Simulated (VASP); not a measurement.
# Si (Fd-3m) in VASP: single point with PBE

Aim: the single point of Si with PBE.

Program: VASP 6.6.1. These are calculated values, not measurements. Logs are shortened: lines on timing, memory, paths and dates and some standing lists are left out, and cuts for length are marked.

**1. The cell of the first run**

Symmetry: Fd-3m, No. 227, cubic system. The conventional cell has a = 5.470 Å, b = 5.470 Å, c = 5.470 Å, α = 90.00°, β = 90.00°, γ = 90.00°. Within 3.1 Å of Si (site symmetry -43m) lie 4 Si at 2.37 Å.

**2. Single point, PBE**

Contents of INCAR:

```
ALGO     = Normal         # electronic algorithm
EDIFF    = 1E-6           # SCF threshold, eV
ENCUT    = 500            # plane-wave cutoff, eV
GGA      = PE             # functional
GGA_COMPAT= F            
ISIF     = 2              # what is computed and relaxed
ISMEAR   = 0              # smearing method
LASPH    = T              # aspherical terms in the spheres
LCHARG   = T              # write CHGCAR
LELF     = T              # ELF
LREAL    = F              # projectors in reciprocal space
LVHAR    = T            
LWAVE    = F              # write WAVECAR
NBANDS   = 11             # bands
NELM     = 120            # most SCF steps
PREC     = Accurate       # precision mode
SIGMA    = 0.02           # smearing width, eV
```

Contents of KPOINTS:

```
k-points
0
Gamma
  10 10 10
```

Contents of POSCAR:

```
Si
1.0
    0.0000000000      2.7348307992      2.7348307992
    2.7348307992      0.0000000000      2.7348307992
    2.7348307992      2.7348307992      0.0000000000
Si
2
Direct
    0.0000000000      0.0000000000      0.0000000000
    0.2500000000      0.2500000000      0.2500000000
```

Potentials or basis: VASP PAW PBE potentials, release 64 (Si).

Command:

```
cat potpaw_PBE.64/Si/POTCAR > POTCAR
mpirun -np 1 vasp_std > vasp.out
```

OUTCAR:

```text
EDIFF = 1E-6
   ENCUT = 500
   GGA = PE
   ISIF = 2
   ISMEAR = 0
   LASPH = T
   LREAL = F
   NELM = 120
   PREC = Accurate

 ion  position               nearest neighbor table
   1  0.000  0.000  0.000-   2 2.37   2 2.37   2 2.37   2 2.37
   2  0.250  0.250  0.250-   1 2.37   1 2.37   1 2.37   1 2.37

  LATTYP: Found a face centered cubic cell.
 ALAT       =     5.4696615984

  Lattice vectors:

 A1 = (   0.0000000000,   2.7348307992,   2.7348307992)
 A2 = (   2.7348307992,   0.0000000000,   2.7348307992)
 A3 = (   2.7348307992,   2.7348307992,   0.0000000000)

Analysis of symmetry for initial positions (statically):
=====================================================================
 Subroutine PRICEL returns:
 Original cell was already a primitive cell.

 Routine SETGRP: Setting up the symmetry group for a
 face centered cubic supercell.

 Subroutine GETGRP returns: Found 48 space group operations
 (whereof 24 operations were pure point group operations)
 out of a pool of 48 trial point group operations.

The static configuration has the point symmetry T_d .
 The point group associated with its full space group is O_h .

Analysis of symmetry for dynamics (positions and initial velocities):
=====================================================================
 Subroutine PRICEL returns:
 Original cell was already a primitive cell.

 Routine SETGRP: Setting up the symmetry group for a
 face centered cubic supercell.

 Subroutine GETGRP returns: Found 48 space group operations
 (whereof 24 operations were pure point group operations)
 out of a pool of 48 trial point group operations.

The dynamic configuration has the point symmetry T_d .
 The point group associated with its full space group is O_h .

 Subroutine INISYM returns: Found 48 space group operations
 (whereof 24 operations are pure point group operations),
 and found     1 'primitive' translations

----------------------------------------------------------------------------------------

                                     Primitive cell

  volume of cell :      40.9092

  direct lattice vectors                    reciprocal lattice vectors
     0.000000000  2.734830799  2.734830799    -0.182826667  0.182826667  0.182826667
     2.734830799  0.000000000  2.734830799     0.182826667 -0.182826667  0.182826667
     2.734830799  2.734830799  0.000000000     0.182826667  0.182826667 -0.182826667

  length of vectors
     3.867634807  3.867634807  3.867634807     0.316665076  0.316665076  0.316665076

  position of ions in fractional coordinates (direct lattice)
     0.000000000  0.000000000  0.000000000
     0.250000000  0.250000000  0.250000000

  ion indices of the primitive-cell ions
   primitive index   ion index
                 1           1
                 2           2

----------------------------------------------------------------------------------------

 KPOINTS: k-points

Automatic generation of k-mesh.
 Grid dimensions read from file:
 generate k-points for:   10   10   10

 Generating k-lattice:

  Cartesian coordinates                     Fractional coordinates (reciprocal lattice)
    -0.018282667  0.018282667  0.018282667     0.100000000  0.000000000  0.000000000
     0.018282667 -0.018282667  0.018282667     0.000000000  0.100000000  0.000000000
     0.018282667  0.018282667 -0.018282667     0.000000000  0.000000000  0.100000000

  Length of vectors
     0.031666508  0.031666508  0.031666508

  Shift w.r.t. Gamma in fractional coordinates (k-lattice)
     0.000000000  0.000000000  0.000000000

 Subroutine IBZKPT returns following result:
 ===========================================

 Found     47 irreducible k-points:

 Following reciprocal coordinates:
            Coordinates               Weight
  0.000000  0.000000  0.000000      1.000000
  0.100000  0.000000  0.000000      8.000000
  0.200000  0.000000  0.000000      8.000000
  0.300000  0.000000  0.000000      8.000000
  0.400000  0.000000  0.000000      8.000000
  0.500000  0.000000  0.000000      4.000000
[... 16 lines left out ...]
  0.300000  0.300000  0.000000      6.000000
  0.400000  0.300000  0.000000     24.000000
 [... further k-points ...]
   k-points           NKPTS =     47   k-points in BZ     NKDIM =     47   number of bands    NBANDS=     11
   number of dos      NEDOS =    301   number of ions     NIONS =      2
   total plane-waves  NPLWV =  21952
   dimension x,y,z NGX =    28 NGY =   28 NGZ =   28
   dimension x,y,z NGXF=    56 NGYF=   56 NGZF=   56
   ions per type =               2
   NGX,Y,Z   is equivalent  to a cutoff of  12.04, 12.04, 12.04 a.u.
   NGXF,Y,Z  is equivalent  to a cutoff of  24.07, 24.07, 24.07 a.u.
 SYSTEM =  unknown system
   PREC   = accura    normal or accurate (medium, high low for compatibility)
   ISTART =      0    job   : 0-new  1-cont  2-samecut
   ICHARG =      2    charge: 1-file 2-atom 10-const
   ISPIN  =      1    spin polarized calculation?
   LNONCOLLINEAR =      F non collinear calculations
   LSORBIT =      F    spin-orbit coupling
   LASPH  =      T    aspherical Exc in radial PAW
   ENCUT  =  500.0 eV  36.75 Ry    6.06 a.u.   7.05  7.05  7.05*2*pi/ulx,y,z
   NELM   =    120;   NELMIN=  2; NELMDL= -5     # of ELM steps
   EDIFF  = 0.1E-05   stopping-criterion for ELM
   LREAL  =      F    real-space projection
   EDIFFG = 0.1E-04   stopping-criterion for IOM
   NSW    =      0    number of steps for IOM
   IBRION =     -1    ionic relax: 0-MD 1-quasi-New 2-CG
   NFREE  =      0    steps in history (QN), initial steepest desc. (CG)
   ISIF   =      2    stress and relaxation
   ISYM   =      2    0-nonsym 1-usesym 2-fastsym
   POTIM  = 0.5000    time-step for ionic-motion
   TEBEG  =    0.0;   TEEND  =   0.0 temperature during run
   PSTRESS=    0.0 pullay stress
   NELECT =       8.0000    total number of electrons
   NUPDOWN=      -1.0000    fix difference up-down
   EMIN   =  10.00;   EMAX   =-10.00  energy-range for DOS
   EFERMI =   0.00;   METHOD = LEGACY
   ISMEAR =     0;   SIGMA  =   0.02  broadening in eV -4-tet -1-fermi 0-gaus
   EFERMI_NEDOS =   21; number of points for ismear=-14 and -15
   IALGO  =     38    algorithm
   IMIX   =      4    mixing-type and parameters
     AMIX     =   0.40;   BMIX     =  1.00
     AMIX_MAG =   1.60;   BMIX_MAG =  1.00
  volume/ion in A,a.u.               =      20.45       138.03
  Fermi-wavevector in a.u.,A,eV,Ry     =   0.950235  1.795684 12.285334  0.902947
  Thomas-Fermi vector in A             =   2.078593
   LORBIT       =      0    0 simple, 1 ext, 2 COOP (PROOUT), +10 PAW based schemes
   GGA     = PE    functional components
   LHFCALC =     F    Hartree Fock is set to
   AEXX    =    0.0000 exact exchange contribution
   IVDW    =     0    specifies the selected vdW correction
   LEPSILON=     F    determine dielectric tensor
   LRPA    =     F    only Hartree local field effects (RPA)
 non-spin polarized calculation
 Gauss-broadening in eV      SIGMA  =   0.02
  energy-cutoff  :      500.00
  volume of cell :       40.91
 maximum number of plane-waves:      1056
   NGX = 15   NGY = 15   NGZ = 15

 number of electron       8.0000000 magnetization

 Free energy of the ion-electron system (eV)
  ---------------------------------------------------
  ext. energy  EPLUGINS =         0.00000000
  ---------------------------------------------------
  free energy    TOTEN  =       -10.84918613 eV

  energy without entropy =      -10.84918613  energy(sigma->0) =      -10.84918613

 E-fermi :   5.7108     XC(G=0):  -9.3254

 val. band max:        5.6108904672   @ k =   0.0000   0.0000   0.0000
 cond. band min:       6.2296154812   @ k =   0.4000   0.4000   0.0000
 fundamental gap:      0.6187250141
 Fermi energy:         5.7108190447

 k-point     1 :       0.0000    0.0000    0.0000
  band No.  band energies     occupation
      1      -6.2003      2.00000
      2       5.6109      2.00000
      3       5.6109      2.00000
      4       5.6109      2.00000
      5       8.1677      0.00000
      6       8.1677      0.00000
      7       8.1677      0.00000
      8       8.7389      0.00000
      9      13.3199      0.00000
     10      13.3199      0.00000
     11      13.4861      0.00000

 k-point     2 :       0.1000    0.0000    0.0000
  band No.  band energies     occupation
      1      -6.0718      2.00000
      2       4.4689      2.00000
      3       5.4172      2.00000
      4       5.4172      2.00000
      5       8.1323      0.00000
      6       8.4533      0.00000
      7       8.4533      0.00000
      8       9.7103      0.00000
      9      12.9703      0.00000
     10      12.9703      0.00000
     11      14.0156      0.00000

 k-point     3 :       0.2000    0.0000    0.0000
  band No.  band energies     occupation
      1      -5.6925      2.00000
      2       2.6296      2.00000
      3       5.0437      2.00000
      4       5.0437      2.00000
      5       7.7617      0.00000
      6       8.9550      0.00000
      7       8.9550      0.00000
      8      11.4851      0.00000
      9      12.6597      0.00000
     10      12.6597      0.00000
     11      14.6848      0.00000

 k-point     4 :       0.3000    0.0000    0.0000
  band No.  band energies     occupation
      1      -5.0895      2.00000
      2       0.8723      2.00000
      3       4.7137      2.00000
      4       4.7137      2.00000
      5       7.3980      0.00000
      6       9.1358      0.00000
      7       9.1358      0.00000
      8      13.1078      0.00000
      9      13.1849      0.00000
     10      13.1849      0.00000
     11      14.4313      0.00000
[... 239 lines left out ...]
 k-point    22 :      -0.2000    0.2000    0.0000
  band No.  band energies     occupation
      1      -4.8773      2.00000
      2       1.1650      2.00000
      3       2.6792      2.00000
      4       4.7802      2.00000
      5       8.4607      0.00000
      6       9.5759      0.00000
      7       9.8794      0.00000
      8      11.2656      0.00000
      9      11.7429      0.00000
     10      16.2104      0.00000
     11      16.2307      0.00000

 k-point    23 :       0.3000    0.3000    0.0000
  band No.  band energies     occupation
      1      -4.6796      2.00000
      2       1.2070      2.00000
      3       3.4298      2.00000
      4       3.4298      2.00000
      5       6.5010      0.00000
      6       8.0477      0.00000
      7      12.1802      0.00000
      8      12.1802      0.00000
      9      14.5131      0.00000
     10      15.0334      0.00000
     11      17.9251      0.00000

 k-point    24 :       0.4000    0.3000    0.0000
  band No.  band energies     occupation
      1      -4.0786      2.00000
      2       0.2189      2.00000
      3       2.8190      2.00000
      4       3.2283      2.00000
      5       6.6884      0.00000
      6       7.8771      0.00000
      7      12.4637      0.00000
      8      12.6048      0.00000
      9      16.0186      0.00000
     10      16.1465      0.00000
     11      17.6284      0.00000

 [... further k-points ...]
[... 5 lines left out ...]
  --------------------------------------------------------------------------------------
  -------------------------------------------------------------------------------------
  Total       -0.0125115     -0.0125115     -0.0125115      0.0000000      0.0000000     -0.0000000
  in kB       -0.4900036     -0.4900036     -0.4900036      0.0000000      0.0000000     -0.0000000
  external PRESSURE =      -0.4900036 kB  Pullay stress =       0.0000000 kB

 VOLUME and BASIS-vectors are now :
 -----------------------------------------------------------------------------
  energy-cutoff  :      500.00
  volume of cell :       40.91
      direct lattice vectors                 reciprocal lattice vectors
     0.000000000  2.734830799  2.734830799    -0.182826667  0.182826667  0.182826667
     2.734830799  0.000000000  2.734830799     0.182826667 -0.182826667  0.182826667
     2.734830799  2.734830799  0.000000000     0.182826667  0.182826667 -0.182826667

 POSITION                                       TOTAL-FORCE (eV/Angst)
 -----------------------------------------------------------------------------------
      0.00000      0.00000      0.00000         0.000000     -0.000000     -0.000000
      1.36742      1.36742      1.36742        -0.000000      0.000000      0.000000
 -----------------------------------------------------------------------------------
    total drift:                                0.000000      0.000000     -0.000000

  FREE ENERGIE OF THE ION-ELECTRON SYSTEM (eV)
  ---------------------------------------------------
  free  energy   TOTEN  =       -10.8491861257 eV

  energy  without entropy=      -10.8491861257  energy(sigma->0) =      -10.84918613
```

Wall time 17 s (1 thread of Intel Xeon 8481C, shared host); peak memory 0.15 GiB.

What came out:

```
Free energy            : -10.8492 eV
Pressure               : 0.0 GPa
Band gap on the k mesh : 0.62 eV (least direct gap 2.56 eV)
```

A k mesh can miss the band edges.
